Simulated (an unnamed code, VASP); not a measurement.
**Two plane-wave programs on TaSi2**

Contents of INCAR:

```
PREC = Accurate ; ENCUT = 500
EDIFF = 1E-6 ; ISMEAR = 0
SIGMA = 0.2 ; LREAL = F
LASPH = T ; NELM = 120
ALGO = Normal ; ISIF = 2
LWAVE = F ; LCHARG = F
GGA = PE ; NBANDS = 50
GGA_COMPAT = F
```

Contents of KPOINTS:

```
Automatic mesh
0
Gamma
  4 4 4
```

Contents of POSCAR:

```
TaSi2
1.0
   -2.3928414667      4.1445229948      0.0000000000
    0.0000000000      0.0000000000      7.6691800338
    7.1785244001      4.1445229948      0.0000000000
Ta Si
4 8
Direct
    0.0000000000      0.8262354741      0.0000000000
    0.5000000000      0.8262354741      0.5000000000
    0.5000000000      0.1737645259      0.5000000000
    0.0000000000      0.1737645259      1.0000000000
    0.7500000000      0.0000000000      0.2500000000
    0.2500000000      0.0000000000      0.7500000000
    0.5000000000      0.0000000000      0.0000000000
    0.0000000000      0.0000000000      0.5000000000
    0.2500000000      0.0000000000      0.2500000000
    0.7500000000      0.0000000000      0.7500000000
    0.0000000000      0.5000000000      1.0000000000
    0.5000000000      0.5000000000      0.5000000000
```

Input for the unnamed code:

```yaml
crystal:
  lattice:
    - [-2.3928414667, 4.1445229948, 0.0]
    - [0.0, 0.0, 7.6691800338]
    - [7.1785244001, 4.1445229948, 0.0]
  atoms:
    - { symbol: Ta, position: [0.0, 0.8262354741, 0.0] }
    - { symbol: Ta, position: [0.5, 0.8262354741, 0.5] }
    - { symbol: Ta, position: [0.5, 0.1737645259, 0.5] }
    - { symbol: Ta, position: [0.0, 0.1737645259, 1.0] }
    - { symbol: Si, position: [0.75, 0.0, 0.25] }
    - { symbol: Si, position: [0.25, 0.0, 0.75] }
    - { symbol: Si, position: [0.5, 0.0, 0.0] }
    - { symbol: Si, position: [0.0, 0.0, 0.5] }
    - { symbol: Si, position: [0.25, 0.0, 0.25] }
    - { symbol: Si, position: [0.75, 0.0, 0.75] }
    - { symbol: Si, position: [0.0, 0.5, 1.0] }
    - { symbol: Si, position: [0.5, 0.5, 0.5] }
basis:
  ecutwfc: 420
kpoints:
  mp_grid: { grid: [4, 4, 4] }
hamiltonian:
  xc: pbe
scf:
  occupations: { method: gaussian, width: 0.2 }
  lower_state_search: "off"
output:
  forces: true
  stress: true
  eigenvalues: true
```

Alike in both runs: task single point; functional PBE; k mesh 4 × 4 × 4; occupations gaussian, width 0.2 eV; no spin polarisation.

|  | VASP | unnamed code |
| --- | --- | --- |
| version | VASP 6.6.1 | unnamed code |
| potentials or method | VASP PAW PBE potentials, release 64 (Ta_pv, Si) | scalar-relativistic, plane waves, PAW |
| plane-wave cutoff (eV) | 500 | 420 |
| valence electrons in the cell | 76 | 84 |

|  | VASP | unnamed code | unnamed code less VASP |
| --- | --- | --- | --- |
| gap on the k mesh at the Fermi level (eV) | none | none | - |
| pressure (GPa) | -0.1 | -0.1 | 0.00 |
| traceless stress, the component that is largest in VASP (GPa) | -0.68 | -0.72 | -0.043 |
| rms of the force components (eV/Å) | 0.030 | 0.028 | -0.0021 |

Atom by atom the forces differ by 0.002 eV/Å (rms over components). A gap of «none» marks a metal or a gap that the smearing closes. VASP's potentials hold 76 valence electrons a cell and the unnamed code's 84, so a difference there can come from the potentials and not from the codes.

Neither program's run includes spin-orbit coupling.

Time and hardware:

|  | unnamed code | VASP |
| --- | --- | --- |
| wall time | 15 s | not given |
| run on | 1 thread | 1 core |
| processor | Intel Xeon 6975P-C (Granite Rapids) | virtual AMD Turin |
| launch command | `dft run input.yaml --threads 1 --pin off --max-ram 2560MiB --backend cpu --events-out ev --progress --plain --runs-dir out` | `mpirun -np 1 vasp_std > vasp.out` |

Each time is that of a single run on a host shared with other jobs, which can slow it. A run may also have computed things that aren't shown. The unnamed code was a development build.
